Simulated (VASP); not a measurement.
# SnO2 (P4_2/mnm) in VASP: single point with PBE

Aim: the single point of SnO2 with PBE.

Program: VASP 6.6.1. These are calculated values, not measurements. Logs are shortened: lines on timing, memory, paths and dates and some standing lists are left out, and cuts for length are marked.

### 1 The cell of the first run

The structure is tetragonal, space group P4_2/mnm (No. 136). The conventional cell has a = 4.738 Å, b = 4.738 Å, c = 3.187 Å, α = 90.00°, β = 90.00°, γ = 90.00°. Sn (site symmetry mmm) has 6 O at 2.05 to 2.06 Å within 2.7 Å. Within 2.7 Å of O (site symmetry m2m) lie 3 Sn at 2.05 to 2.06 Å and 1 O at 2.59 Å.

### 2 Single point, PBE

Input file INCAR:

```
SYSTEM = SnO2
ALGO = Normal
EDIFF = 1E-6
ENCUT = 520
GGA = PE
ISIF = 2
ISMEAR = 0
LASPH = .True.
LCHARG = .False.
LREAL = .False.
LWAVE = .False.
NBANDS = 35
NELM = 60
PREC = Accurate
SIGMA = 0.05
```

Input file KPOINTS:

```
k-points
0
Gamma
  8 8 10
  0 0 0
```

Input file POSCAR:

```
SnO2
1.0
    4.7380000000      0.0000000000      0.0000000000
    0.0000000000      4.7380000000      0.0000000000
    0.0000000000      0.0000000000      3.1865000000
Sn O
2 4
Direct
    0.0000000000      0.0000000000      0.0000000000
    0.5000000000      0.5000000000      0.5000000000
    0.3071000000      0.3071000000      0.0000000000
    0.1929000000      0.8071000000      0.5000000000
    0.6929000000      0.6929000000      0.0000000000
    0.8071000000      0.1929000000      0.5000000000
```

Potentials or basis: VASP PAW PBE potentials, release 64 (Sn_d, O).

Command:

```sh
> cat potpaw_PBE.64/Sn_d/POTCAR potpaw_PBE.64/O/POTCAR > POTCAR
> mpirun -np 1 vasp_std > vasp.out
```

OUTCAR:

```text
SYSTEM = SnO2
   EDIFF = 1E-6
   ENCUT = 520
   GGA = PE
   ISIF = 2
   ISMEAR = 0
   LASPH = .True.
   LREAL = .False.
   NELM = 60
   PREC = Accurate

 ion  position               nearest neighbor table
   1  0.000  0.000  0.000-   4 2.05   6 2.05   4 2.05   6 2.05   5 2.06   3 2.06   2 3.71   2 3.71
                             2 3.71   2 3.71   2 3.71   2 3.71   2 3.71   2 3.71
   2  0.500  0.500  0.500-   3 2.05   5 2.05   3 2.05   5 2.05   4 2.06   6 2.06   1 3.71   1 3.71
                             1 3.71   1 3.71   1 3.71   1 3.71   1 3.71   1 3.71
   3  0.307  0.307  0.000-   2 2.05   2 2.05   1 2.06
   4  0.193  0.807  0.500-   1 2.05   1 2.05   2 2.06
   5  0.693  0.693  0.000-   2 2.05   2 2.05   1 2.06
   6  0.807  0.193  0.500-   1 2.05   1 2.05   2 2.06

  LATTYP: Found a simple tetragonal cell.
 ALAT       =     4.7380000000
 C/A-ratio  =     0.6725411566

  Lattice vectors:

 A1 = (   4.7380000000,   0.0000000000,   0.0000000000)
 A2 = (   0.0000000000,   4.7380000000,   0.0000000000)
 A3 = (   0.0000000000,   0.0000000000,   3.1865000000)

Analysis of symmetry for initial positions (statically):
=====================================================================
 Subroutine PRICEL returns:
 Original cell was already a primitive cell.

 Routine SETGRP: Setting up the symmetry group for a
 simple tetragonal supercell.

 Subroutine GETGRP returns: Found 16 space group operations
 (whereof  8 operations were pure point group operations)
 out of a pool of 16 trial point group operations.

The static configuration has the point symmetry D_2h.
 The point group associated with its full space group is D_4h.

Analysis of symmetry for dynamics (positions and initial velocities):
=====================================================================
 Subroutine PRICEL returns:
 Original cell was already a primitive cell.

 Routine SETGRP: Setting up the symmetry group for a
 simple tetragonal supercell.

 Subroutine GETGRP returns: Found 16 space group operations
 (whereof  8 operations were pure point group operations)
 out of a pool of 16 trial point group operations.

The dynamic configuration has the point symmetry D_2h.
 The point group associated with its full space group is D_4h.

 Subroutine INISYM returns: Found 16 space group operations
 (whereof  8 operations are pure point group operations),
 and found     1 'primitive' translations

----------------------------------------------------------------------------------------

                                     Primitive cell

  volume of cell :      71.5326

  direct lattice vectors                    reciprocal lattice vectors
     4.738000000  0.000000000  0.000000000     0.211059519  0.000000000  0.000000000
     0.000000000  4.738000000  0.000000000     0.000000000  0.211059519  0.000000000
     0.000000000  0.000000000  3.186500000     0.000000000  0.000000000  0.313823945

  length of vectors
     4.738000000  4.738000000  3.186500000     0.211059519  0.211059519  0.313823945

  position of ions in fractional coordinates (direct lattice)
     0.000000000  0.000000000  0.000000000
     0.500000000  0.500000000  0.500000000
     0.307100000  0.307100000  0.000000000
     0.192900000  0.807100000  0.500000000
     0.692900000  0.692900000  0.000000000
     0.807100000  0.192900000  0.500000000

  ion indices of the primitive-cell ions
   primitive index   ion index
                 1           1
                 2           2
                 3           3
                 4           4
                 5           5
                 6           6

----------------------------------------------------------------------------------------

 KPOINTS: k-points

Automatic generation of k-mesh.
 Grid dimensions read from file:
 generate k-points for:    8    8   10

 Generating k-lattice:

  Cartesian coordinates                     Fractional coordinates (reciprocal lattice)
     0.026382440  0.000000000  0.000000000     0.125000000  0.000000000  0.000000000
     0.000000000  0.026382440  0.000000000     0.000000000  0.125000000  0.000000000
     0.000000000  0.000000000  0.031382394     0.000000000  0.000000000  0.100000000

  Length of vectors
     0.026382440  0.026382440  0.031382394

  Shift w.r.t. Gamma in fractional coordinates (k-lattice)
     0.000000000  0.000000000  0.000000000

 Subroutine IBZKPT returns following result:
 ===========================================

 Found     90 irreducible k-points:

 Following reciprocal coordinates:
            Coordinates               Weight
  0.000000  0.000000  0.000000      1.000000
  0.125000  0.000000  0.000000      4.000000
  0.250000  0.000000  0.000000      4.000000
  0.375000  0.000000  0.000000      4.000000
  0.500000  0.000000  0.000000      2.000000
  0.125000  0.125000  0.000000      4.000000
[... 16 lines left out ...]
  0.375000  0.125000  0.100000     16.000000
  0.500000  0.125000  0.100000      8.000000
 [... further k-points ...]
   k-points           NKPTS =     90   k-points in BZ     NKDIM =     90   number of bands    NBANDS=     35
   number of dos      NEDOS =    301   number of ions     NIONS =      6
   total plane-waves  NPLWV =  31104
   dimension x,y,z NGX =    36 NGY =   36 NGZ =   24
   dimension x,y,z NGXF=    72 NGYF=   72 NGZF=   48
   ions per type =               2   4
   NGX,Y,Z   is equivalent  to a cutoff of  12.63, 12.63, 12.52 a.u.
   NGXF,Y,Z  is equivalent  to a cutoff of  25.26, 25.26, 25.04 a.u.
 SYSTEM =  SnO2
   PREC   = accura    normal or accurate (medium, high low for compatibility)
   ISTART =      0    job   : 0-new  1-cont  2-samecut
   ICHARG =      2    charge: 1-file 2-atom 10-const
   ISPIN  =      1    spin polarized calculation?
   LNONCOLLINEAR =      F non collinear calculations
   LSORBIT =      F    spin-orbit coupling
   LASPH  =      T    aspherical Exc in radial PAW
   ENCUT  =  520.0 eV  38.22 Ry    6.18 a.u.   8.81  8.81  5.92*2*pi/ulx,y,z
   NELM   =     60;   NELMIN=  2; NELMDL= -5     # of ELM steps
   EDIFF  = 0.1E-05   stopping-criterion for ELM
   LREAL  =      F    real-space projection
[... 7 lines left out ...]
   TEBEG  =    0.0;   TEEND  =   0.0 temperature during run
   PSTRESS=    0.0 pullay stress
   NELECT =      52.0000    total number of electrons
   NUPDOWN=      -1.0000    fix difference up-down
   EMIN   =  10.00;   EMAX   =-10.00  energy-range for DOS
   EFERMI =   0.00;   METHOD = LEGACY
   ISMEAR =     0;   SIGMA  =   0.05  broadening in eV -4-tet -1-fermi 0-gaus
   EFERMI_NEDOS =   21; number of points for ismear=-14 and -15
   IALGO  =     38    algorithm
   IMIX   =      4    mixing-type and parameters
     AMIX     =   0.40;   BMIX     =  1.00
     AMIX_MAG =   1.60;   BMIX_MAG =  1.00
  volume/ion in A,a.u.               =      11.92        80.45
  Fermi-wavevector in a.u.,A,eV,Ry     =   1.472000  2.781677 29.480903  2.166785
  Thomas-Fermi vector in A             =   2.587068
   LORBIT       =      0    0 simple, 1 ext, 2 COOP (PROOUT), +10 PAW based schemes
   GGA     = PE    functional components
   LHFCALC =     F    Hartree Fock is set to
   AEXX    =    0.0000 exact exchange contribution
   IVDW    =     0    specifies the selected vdW correction
   LEPSILON=     F    determine dielectric tensor
   LRPA    =     F    only Hartree local field effects (RPA)
 non-spin polarized calculation
 Gauss-broadening in eV      SIGMA  =   0.05
  energy-cutoff  :      520.00
  volume of cell :       71.53
 maximum number of plane-waves:      1992
 NGX is ok and might be reduce to    36

 number of electron      51.9999993 magnetization

 Free energy of the ion-electron system (eV)
  ---------------------------------------------------
  ext. energy  EPLUGINS =         0.00000000
  ---------------------------------------------------
  free energy    TOTEN  =       -37.15955739 eV

  energy without entropy =      -37.15955739  energy(sigma->0) =      -37.15955739

 E-fermi :   6.3475     XC(G=0): -11.2575

 val. band max:        6.1434265226   @ k =   0.0000   0.0000   0.0000
 cond. band min:       7.4159139070   @ k =   0.0000   0.0000   0.0000
 fundamental gap:      1.2724873844
 Fermi energy:         6.3475407994

 k-point     1 :       0.0000    0.0000    0.0000
  band No.  band energies     occupation
      1     -14.9630      2.00000
      2     -14.1850      2.00000
      3     -13.9015      2.00000
      4     -13.8796      2.00000
      5     -13.8796      2.00000
      6     -13.7996      2.00000
[... 27 lines left out ...]
     34      18.2534      0.00000
     35      18.7797      0.00000

 k-point     2 :       0.1250    0.0000    0.0000
  band No.  band energies     occupation
      1     -14.9388      2.00000
      2     -14.2107      2.00000
      3     -13.9015      2.00000
      4     -13.8786      2.00000
      5     -13.8785      2.00000
      6     -13.8242      2.00000
[... 27 lines left out ...]
     34      18.2605      0.00000
     35      18.7551      0.00000

 k-point     3 :       0.2500    0.0000    0.0000
  band No.  band energies     occupation
      1     -14.8674      2.00000
      2     -14.2981      2.00000
      3     -13.9016      2.00000
      4     -13.8759      2.00000
      5     -13.8757      2.00000
      6     -13.8670      2.00000
[... 27 lines left out ...]
     34      18.3312      0.00000
     35      18.7199      0.00000
[... 723 lines left out ...]
 k-point    23 :       0.3750    0.1250    0.1000
  band No.  band energies     occupation
      1     -14.7153      2.00000
      2     -14.4414      2.00000
      3     -14.0035      2.00000
      4     -13.9932      2.00000
      5     -13.8570      2.00000
      6     -13.8260      2.00000
[... 27 lines left out ...]
     34      18.4957      0.00000
     35      18.6481      0.00000

 k-point    24 :       0.5000    0.1250    0.1000
  band No.  band energies     occupation
      1     -14.5877      2.00000
      2     -14.5877      2.00000
      3     -13.9990      2.00000
      4     -13.9990      2.00000
      5     -13.8412      2.00000
      6     -13.8412      2.00000
[... 27 lines left out ...]
     34      18.5877      0.00000
     35      18.8097      0.00000

 [... further k-points ...]
[... 5 lines left out ...]
  --------------------------------------------------------------------------------------
  -------------------------------------------------------------------------------------
  Total        4.7796231      4.7796231      6.2531713      0.0000000      0.0000000      0.0000000
  in kB      107.0533349    107.0533349    140.0576614      0.0000000      0.0000000      0.0000000
  external PRESSURE =     118.0547771 kB  Pullay stress =       0.0000000 kB

 VOLUME and BASIS-vectors are now :
 -----------------------------------------------------------------------------
  energy-cutoff  :      520.00
  volume of cell :       71.53
      direct lattice vectors                 reciprocal lattice vectors
     4.738000000  0.000000000  0.000000000     0.211059519  0.000000000  0.000000000
     0.000000000  4.738000000  0.000000000     0.000000000  0.211059519  0.000000000
     0.000000000  0.000000000  3.186500000     0.000000000  0.000000000  0.313823945

 POSITION                                       TOTAL-FORCE (eV/Angst)
 -----------------------------------------------------------------------------------
      0.00000      0.00000      0.00000         0.000000     -0.000000      0.000000
      2.36900      2.36900      1.59325         0.000000     -0.000000      0.000000
      1.45504      1.45504      0.00000        -0.208214     -0.208214     -0.000000
      0.91396      3.82404      1.59325         0.208214     -0.208214     -0.000000
      3.28296      3.28296      0.00000         0.208214      0.208214      0.000000
      3.82404      0.91396      1.59325        -0.208214      0.208214      0.000000
 -----------------------------------------------------------------------------------
    total drift:                               -0.000000      0.000000      0.000000

  FREE ENERGIE OF THE ION-ELECTRON SYSTEM (eV)
  ---------------------------------------------------
  free  energy   TOTEN  =       -37.1595573907 eV

  energy  without entropy=      -37.1595573907  energy(sigma->0) =      -37.15955739
```

It took 2.8 min on 1 thread of Oxide Virtual Turin-like, shared host; peak memory 0.26 GiB.

What came out:

- Free energy: -37.1596 eV
- Pressure: 11.8 GPa
- Largest force: 0.294 eV/Å
- Band gap on the k mesh: 1.27 eV

Forces in eV/Å, atoms in the order of the input:
```
Sn   0.000  0.000  0.000
Sn   0.000  0.000  0.000
O   -0.208 -0.208  0.000
O    0.208 -0.208  0.000
O    0.208  0.208  0.000
O   -0.208  0.208  0.000
```

Stress tensor (GPa, compression positive):
```
10.71  0.00  0.00
 0.00 10.71  0.00
 0.00  0.00 14.01
```

Caveat: the cell stands under pressure; spin-orbit coupling is left out, which moves the levels of the heavy elements. A k mesh can miss the band edges.
